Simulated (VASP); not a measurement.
Here is a VASP 6.6.1 calculation.

File INCAR:

```
PREC = Accurate ; ENCUT = 520
EDIFF = 1E-7 ; ISMEAR = 1
SIGMA = 0.15 ; LREAL = False
LASPH = True ; NELM = 100
ALGO = Normal ; ISIF = 2
LWAVE = False ; LCHARG = False
GGA = CA ; NBANDS = 23
```

The input KPOINTS:

```
Automatic mesh
0
Gamma
  8 8 4
```

POSCAR

```
Li2RuN2
1.0
    3.0782213414      0.0000000000      0.0000000000
   -1.5391106707      2.6658178802      0.0000000000
    0.0000000000      0.0000000000      5.0922340386
Li Ru N
2 1 2
Direct
    0.6666666667      0.3333333333      0.3616305319
    0.3333333333      0.6666666667      0.6383694681
    0.0000000000      0.0000000000      0.0000000000
    0.6666666667      0.3333333333      0.7855682010
    0.3333333333      0.6666666667      0.2144317990
```

Potentials or basis: VASP PAW LDA potentials, release 64 (Li_sv, Ru_pv, N).

Launch:

```bash
$ cat potpaw_LDA.64/Li_sv/POTCAR potpaw_LDA.64/Ru_pv/POTCAR potpaw_LDA.64/N/POTCAR > POTCAR
$ mpirun -np 1 vasp_std > vasp.out
```

Task: Predict the band gap on the k mesh.

Result: Zero (bands 15 and 16 overlap by 0.49 eV).

Task: Estimate the largest force.

Result: 0.027 eV/Å.

Forces in eV/Å, atoms in the order of the input:
```
Li   0.000  0.000  0.012
Li   0.000  0.000 -0.012
Ru   0.000  0.000  0.000
N    0.000  0.000 -0.027
N    0.000  0.000  0.027
```

Run time: the LDA single point behind this (5 atoms in its input) needed 21 s on one MPI rank of Intel Xeon 8481C. The host was shared, so the time is rough.
